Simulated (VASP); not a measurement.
# Fe (Im-3m) in VASP: a series of runs

The runs below take Fe through single point, relaxation of cell and atoms, with PBEsol.

Everything below comes from runs of VASP 6.6.1. Logs are shortened: lines on timing, memory, paths and dates and some standing lists are left out, and cuts for length are marked.

### Step 1. The cell of the first run

Symmetry: Im-3m, No. 229, cubic system. The conventional cell has a = 2.725 Å, b = 2.725 Å, c = 2.725 Å, α = 90.00°, β = 90.00°, γ = 90.00°. Fe (site symmetry m-3m) has 14 Fe at 2.36 to 2.73 Å within 3.1 Å.

### Step 2. Single point, PBEsol (10.12 Å³/atom)

Contents of INCAR:

```
SYSTEM = Fe
PREC = Accurate ; ENCUT = 600
EDIFF = 1E-6 ; ISMEAR = -1
SIGMA = 0.1 ; LREAL = .False.
LASPH = .True. ; NELM = 120
ALGO = Normal ; ISIF = 2
LWAVE = .False. ; LCHARG = .True.
GGA = PS ; LELF = .True.
LVHAR = .True. ; NBANDS = 10
GGA_COMPAT = .False.
```

Contents of KPOINTS:

```
Automatic mesh
0
Gamma
  26 26 26
  0 0 0
```

Contents of POSCAR:

```
Fe
1.0
   -1.3627072607      1.3627072607      1.3627072607
    1.3627072607     -1.3627072607      1.3627072607
    1.3627072607      1.3627072607     -1.3627072607
Fe
1
Direct
    0.0000000000      0.0000000000      0.0000000000
```

Potentials or basis: VASP PAW PBE potentials, release 64 (Fe).

On the command line:

```
$ cat potpaw_PBE.64/Fe/POTCAR > POTCAR
$ mpirun -np 1 vasp_std > vasp.out
```

OUTCAR:

```text
SYSTEM = Fe
   PREC = Accurate
   ENCUT = 600
   EDIFF = 1E-6
   ISMEAR = -1
   LREAL = .False.
   LASPH = .True.
   NELM = 120
   ISIF = 2
   GGA = PS

 ion  position               nearest neighbor table
   1  0.000  0.000  0.000-

  LATTYP: Found a body centered cubic cell.
 ALAT       =     2.7254145214

  Lattice vectors:

 A1 = (  -1.3627072607,   1.3627072607,   1.3627072607)
 A2 = (   1.3627072607,  -1.3627072607,   1.3627072607)
 A3 = (   1.3627072607,   1.3627072607,  -1.3627072607)

Analysis of symmetry for initial positions (statically):
=====================================================================
 Subroutine PRICEL returns:
 Original cell was already a primitive cell.

 Routine SETGRP: Setting up the symmetry group for a
 body centered cubic supercell.

 Subroutine GETGRP returns: Found 48 space group operations
 (whereof 48 operations were pure point group operations)
 out of a pool of 48 trial point group operations.

The static configuration has the point symmetry O_h .

Analysis of symmetry for dynamics (positions and initial velocities):
=====================================================================
 Subroutine PRICEL returns:
 Original cell was already a primitive cell.

 Routine SETGRP: Setting up the symmetry group for a
 body centered cubic supercell.

 Subroutine GETGRP returns: Found 48 space group operations
 (whereof 48 operations were pure point group operations)
 out of a pool of 48 trial point group operations.

The dynamic configuration has the point symmetry O_h .

 Subroutine INISYM returns: Found 48 space group operations
 (whereof 48 operations are pure point group operations),
 and found     1 'primitive' translations

----------------------------------------------------------------------------------------

                                     Primitive cell

  volume of cell :      10.1220

  direct lattice vectors                    reciprocal lattice vectors
    -1.362707261  1.362707261  1.362707261     0.000000000  0.366916662  0.366916662
     1.362707261 -1.362707261  1.362707261     0.366916662  0.000000000  0.366916662
     1.362707261  1.362707261 -1.362707261     0.366916662  0.366916662  0.000000000

  length of vectors
     2.360278211  2.360278211  2.360278211     0.518898520  0.518898520  0.518898520

  position of ions in fractional coordinates (direct lattice)
     0.000000000  0.000000000  0.000000000

  ion indices of the primitive-cell ions
   primitive index   ion index
                 1           1

----------------------------------------------------------------------------------------

 KPOINTS: Automatic mesh

Automatic generation of k-mesh.
 Grid dimensions read from file:
 generate k-points for:   26   26   26

 Generating k-lattice:

  Cartesian coordinates                     Fractional coordinates (reciprocal lattice)
     0.000000000  0.014112179  0.014112179     0.038461538  0.000000000  0.000000000
     0.014112179  0.000000000  0.014112179     0.000000000  0.038461538  0.000000000
     0.014112179  0.014112179  0.000000000     0.000000000  0.000000000  0.038461538

  Length of vectors
     0.019957635  0.019957635  0.019957635

  Shift w.r.t. Gamma in fractional coordinates (k-lattice)
     0.000000000  0.000000000  0.000000000

 Subroutine IBZKPT returns following result:
 ===========================================

 Found    511 irreducible k-points:

 Following reciprocal coordinates:
            Coordinates               Weight
  0.000000  0.000000  0.000000      1.000000
  0.038462  0.000000  0.000000     12.000000
  0.076923  0.000000  0.000000     12.000000
  0.115385  0.000000  0.000000     12.000000
  0.153846  0.000000  0.000000     12.000000
  0.192308  0.000000  0.000000     12.000000
[... 16 lines left out ...]
  0.346154  0.038462  0.000000     48.000000
  0.384615  0.038462  0.000000     48.000000
 [... further k-points ...]
   k-points           NKPTS =    511   k-points in BZ     NKDIM =    511   number of bands    NBANDS=     10
   number of dos      NEDOS =    301   number of ions     NIONS =      1
   total plane-waves  NPLWV =   8000
   dimension x,y,z NGX =    20 NGY =   20 NGZ =   20
   dimension x,y,z NGXF=    40 NGYF=   40 NGZF=   40
   ions per type =               1
   NGX,Y,Z   is equivalent  to a cutoff of  14.09, 14.09, 14.09 a.u.
   NGXF,Y,Z  is equivalent  to a cutoff of  28.17, 28.17, 28.17 a.u.
 SYSTEM =  Fe
   PREC   = accura    normal or accurate (medium, high low for compatibility)
   ISTART =      0    job   : 0-new  1-cont  2-samecut
   ICHARG =      2    charge: 1-file 2-atom 10-const
   ISPIN  =      1    spin polarized calculation?
   LNONCOLLINEAR =      F non collinear calculations
   LSORBIT =      F    spin-orbit coupling
   LASPH  =      T    aspherical Exc in radial PAW
   ENCUT  =  600.0 eV  44.10 Ry    6.64 a.u.   4.71  4.71  4.71*2*pi/ulx,y,z
   NELM   =    120;   NELMIN=  2; NELMDL= -5     # of ELM steps
   EDIFF  = 0.1E-05   stopping-criterion for ELM
   LREAL  =      F    real-space projection
   EDIFFG = 0.1E-04   stopping-criterion for IOM
   NSW    =      0    number of steps for IOM
   IBRION =     -1    ionic relax: 0-MD 1-quasi-New 2-CG
   NFREE  =      0    steps in history (QN), initial steepest desc. (CG)
   ISIF   =      2    stress and relaxation
   ISYM   =      2    0-nonsym 1-usesym 2-fastsym
   POTIM  = 0.5000    time-step for ionic-motion
   TEBEG  =    0.0;   TEEND  =   0.0 temperature during run
   PSTRESS=    0.0 pullay stress
   NELECT =       8.0000    total number of electrons
   NUPDOWN=      -1.0000    fix difference up-down
   EMIN   =  10.00;   EMAX   =-10.00  energy-range for DOS
   EFERMI =   0.00;   METHOD = LEGACY
   ISMEAR =    -1;   SIGMA  =   0.10  broadening in eV -4-tet -1-fermi 0-gaus
   EFERMI_NEDOS =   21; number of points for ismear=-14 and -15
   IALGO  =     38    algorithm
   IMIX   =      4    mixing-type and parameters
     AMIX     =   0.40;   BMIX     =  1.00
     AMIX_MAG =   1.60;   BMIX_MAG =  1.00
  volume/ion in A,a.u.               =      10.12        68.31
  Fermi-wavevector in a.u.,A,eV,Ry     =   1.513616  2.860319 31.171385  2.291032
  Thomas-Fermi vector in A             =   2.623383
   LORBIT       =      0    0 simple, 1 ext, 2 COOP (PROOUT), +10 PAW based schemes
   GGA     = PS    functional components
   LHFCALC =     F    Hartree Fock is set to
   AEXX    =    0.0000 exact exchange contribution
   IVDW    =     0    specifies the selected vdW correction
   LEPSILON=     F    determine dielectric tensor
   LRPA    =     F    only Hartree local field effects (RPA)
 non-spin polarized calculation
  energy-cutoff  :      600.00
  volume of cell :       10.12
 maximum number of plane-waves:       370
   NGX =  9   NGY =  9   NGZ =  9

 number of electron       7.9999999 magnetization

 Free energy of the ion-electron system (eV)
  ---------------------------------------------------
  ext. energy  EPLUGINS =         0.00000000
  ---------------------------------------------------
  free energy    TOTEN  =        -8.57054879 eV

  energy without entropy =       -8.46900805  energy(sigma->0) =       -8.51977842

 E-fermi :   6.9750     XC(G=0): -13.9860

 val. band max:        6.9744913285   @ k =   0.1154   0.1154   0.0385
 cond. band min:       6.9752971075   @ k =  -0.3846  -0.3846   0.0769
 fundamental gap:      0.0008057790
 Fermi energy:         6.9750340849

 k-point     1 :       0.0000    0.0000    0.0000
  band No.  band energies     occupation
      1      -2.1731      2.00000
      2       5.0970      2.00000
      3       5.0970      2.00000
      4       5.0970      2.00000
      5       6.9221      1.25881
      6       6.9221      1.25881
      7      32.9760      0.00000
      8      32.9760      0.00000
      9      32.9760      0.00000
     10      39.0190      0.00000

 k-point     2 :       0.0385    0.0000    0.0000
  band No.  band energies     occupation
      1      -2.1054      2.00000
      2       5.0751      2.00000
      3       5.0947      2.00000
      4       5.1375      2.00000
      5       6.8983      1.36606
      6       6.9237      1.25097
      7      32.5991      0.00000
      8      32.9066      0.00000
      9      32.9597      0.00000
     10      38.7817      0.00000

 k-point     3 :       0.0769    0.0000    0.0000
  band No.  band energies     occupation
      1      -1.9044      2.00000
      2       5.0111      2.00000
      3       5.0849      2.00000
      4       5.2576      2.00000
      5       6.8339      1.60784
      6       6.9291      1.22579
      7      31.6177      0.00000
      8      32.6666      0.00000
      9      32.9143      0.00000
     10      38.3681      0.00000

 k-point     4 :       0.1154    0.0000    0.0000
  band No.  band energies     occupation
      1      -1.5767      2.00000
      2       4.9096      2.00000
      3       5.0596      2.00000
      4       5.4531      2.00000
      5       6.7492      1.81081
      6       6.9388      1.17934
      7      30.2627      0.00000
      8      32.2011      0.00000
      9      32.8481      0.00000
     10      38.1654      0.00000

 k-point     5 :       0.1538    0.0000    0.0000
  band No.  band energies     occupation
      1      -1.1344      2.00000
      2       4.7780      2.00000
      3       5.0105      2.00000
      4       5.7171      1.99999
      5       6.6717      1.90809
      6       6.9536      1.10652
      7      28.6815      0.00000
      8      31.5159      0.00000
      9      32.7713      0.00000
     10      36.8884      0.00000

 k-point     6 :       0.1923    0.0000    0.0000
  band No.  band energies     occupation
      1      -0.5981      2.00000
      2       4.6251      2.00000
      3       4.9402      2.00000
      4       6.0393      1.99983
      5       6.6267      1.94043
      6       6.9744      1.00335
      7      26.9659      0.00000
      8      30.6917      0.00000
      9      32.6926      0.00000
     10      35.5419      0.00000
[... 183 lines left out ...]
 k-point    21 :       0.2692    0.0385    0.0000
  band No.  band energies     occupation
      1       0.9241      2.00000
      2       4.2175      2.00000
      3       4.8705      2.00000
      4       6.6674      1.91183
      5       7.0524      0.63157
      6       7.0867      0.49334
      7      22.5250      0.00000
      8      28.2811      0.00000
      9      31.8154      0.00000
     10      33.1195      0.00000

 k-point    22 :       0.3077    0.0385   -0.0000
  band No.  band energies     occupation
      1       1.3847      2.00000
      2       4.0683      2.00000
      3       5.0994      2.00000
      4       6.7424      1.82210
      5       7.1149      0.39620
      6       7.4730      0.01366
      7      20.7997      0.00000
      8      27.5927      0.00000
      9      30.9779      0.00000
     10      32.9257      0.00000

 k-point    23 :       0.3462    0.0385    0.0000
  band No.  band energies     occupation
      1       1.6720      2.00000
      2       3.9395      2.00000
      3       5.5372      2.00000
      4       6.8236      1.63955
      5       7.1631      0.26461
      6       7.8596      0.00029
      7      19.1846      0.00000
      8      27.0113      0.00000
      9      30.2041      0.00000
     10      32.8216      0.00000

 k-point    24 :       0.3846    0.0385    0.0000
  band No.  band energies     occupation
      1       1.8060      2.00000
      2       3.8375      2.00000
      3       6.0937      1.99970
      4       6.8949      1.38072
      5       7.2353      0.13789
      6       8.2040      0.00001
      7      17.7540      0.00000
      8      26.5576      0.00000
      9      29.5749      0.00000
     10      32.7569      0.00000

 [... further k-points ...]

------------------------ aborting loop because EDIFF is reached ----------------------------------------

  FORCE on cell =-STRESS in cart. coord.  units (eV):
  Direction    XX          YY          ZZ          XY          YZ          ZX
  --------------------------------------------------------------------------------------
  -------------------------------------------------------------------------------------
  Total       -0.0206828     -0.0206828     -0.0206828      0.0000000     -0.0000000      0.0000000
  in kB       -3.2738065     -3.2738065     -3.2738065      0.0000000     -0.0000000      0.0000000
  external PRESSURE =      -3.2738065 kB  Pullay stress =       0.0000000 kB

 VOLUME and BASIS-vectors are now :
 -----------------------------------------------------------------------------
  energy-cutoff  :      600.00
  volume of cell :       10.12
      direct lattice vectors                 reciprocal lattice vectors
    -1.362707261  1.362707261  1.362707261     0.000000000  0.366916662  0.366916662
     1.362707261 -1.362707261  1.362707261     0.366916662  0.000000000  0.366916662
     1.362707261  1.362707261 -1.362707261     0.366916662  0.366916662  0.000000000

 POSITION                                       TOTAL-FORCE (eV/Angst)
 -----------------------------------------------------------------------------------
      0.00000      0.00000      0.00000        -0.000000     -0.000000      0.000000
 -----------------------------------------------------------------------------------
    total drift:                                0.000000     -0.000000      0.000000

  FREE ENERGIE OF THE ION-ELECTRON SYSTEM (eV)
  ---------------------------------------------------
  free  energy   TOTEN  =        -8.5705487853 eV

  energy  without entropy=       -8.4690080484  energy(sigma->0) =       -8.51977842
```

Wall time 53 s (1 thread of Intel Xeon (Emerald Rapids), shared host); peak memory 0.19 GiB.

What came out:

```yaml
Free_energy: -8.5705 eV
Pressure: -0.3 GPa
Band_gap_on_the_k_mesh: zero (bands 4 and 5 overlap by 2.27 eV)
```

Caveat: the PAW data sets were made with another functional, which shifts forces and pressure a little; the run has no spin polarisation. Spin polarisation is off, so any magnetic state and its effect on volume and gap are missing.

### Step 3. Relaxation of cell and atoms, PBEsol

This run uses another cell than the first one, of 11.78 Å³/atom.

Contents of INCAR:

```
SYSTEM = Fe
PREC = Accurate
ENCUT = 600
EDIFF = 1E-7
ISMEAR = -1
SIGMA = 0.1
LREAL = .FALSE.
LASPH = .TRUE.
NELM = 120
ALGO = Normal
ISIF = 3
LWAVE = .FALSE.
LCHARG = .FALSE.
GGA = PS
IBRION = 2
NSW = 80
EDIFFG = -0.01
GGA_COMPAT = .FALSE.
NELMIN = 4
```

Contents of KPOINTS:

```
Automatic mesh
0
G
  15 15 15
  0 0 0
```

Contents of POSCAR:

```
Fe
1.0
   -1.4332500000      1.4332500000      1.4332500000
    1.4332500000     -1.4332500000      1.4332500000
    1.4332500000      1.4332500000     -1.4332500000
Fe
1
Direct
    0.0000000000      0.0000000000      0.0000000000
```

Potentials or basis: VASP PAW PBE potentials, release 64 (Fe).

On the command line:

```
$ cat potpaw_PBE.64/Fe/POTCAR > POTCAR
$ mpirun -np 1 vasp_std > vasp.out
```

It took 39 s on 1 thread of Intel Xeon 8481C, shared host; peak memory 0.14 GiB.

It converged, with:

- Free energy: -8.5726 eV
- Relaxed volume: 10.11 Å³/atom
- Relaxed cell: a = 2.359 Å, b = 2.359 Å, c = 2.359 Å, α = 109.47°, β = 109.47°, γ = 109.47°
- Space group after relaxing (to 0.1 Å): Im-3m (No. 229)
- Energy gained by relaxing: 190.0 meV/atom
- Ionic steps: 7
- Pressure after relaxing: 0.0 GPa
- Band gap on the k mesh: zero (bands 4 and 5 overlap by 2.00 eV)

Step by step:
```csv
step,energy change (eV),largest force (eV/Å),pressure (GPa),volume (Å³)
1,0.0000,0.0000,-31.51,11.78
2,0.2680,0.0000,95.61,8.25
3,-0.1894,0.0000,-2.31,10.19
4,-0.1899,0.0000,-0.61,10.13
5,-0.1900,0.0000,0.31,10.10
6,-0.1900,0.0000,-0.43,10.12
7,-0.1900,0.0000,0.00,10.11
```

Final structure:
```cif
data_structure
_symmetry_space_group_name_H-M 'P 1'
_symmetry_Int_Tables_number 1
_cell_length_a 2.3591
_cell_length_b 2.3591
_cell_length_c 2.3591
_cell_angle_alpha 109.471
_cell_angle_beta 109.471
_cell_angle_gamma 109.471
_cell_volume 10.11
loop_
_atom_site_label
_atom_site_type_symbol
_atom_site_fract_x
_atom_site_fract_y
_atom_site_fract_z
_atom_site_occupancy
Fe1 Fe 0.00000 0.00000 0.00000 1
```

Levels at points of the mesh, in eV from the Fermi level:
| k point | band 2 | band 3 | band 4 | band 5 | band 6 | band 7 |
| --- | --- | --- | --- | --- | --- | --- |
| (0.00, 0.00, 0.00) | -1.88 | -1.88 | -1.88 | -0.05 | -0.05 | 26.01 |

Caveat: the PAW data sets were made with another functional, which shifts forces and pressure a little; the run has no spin polarisation. Spin polarisation is off, so any magnetic state and its effect on volume and gap are missing.
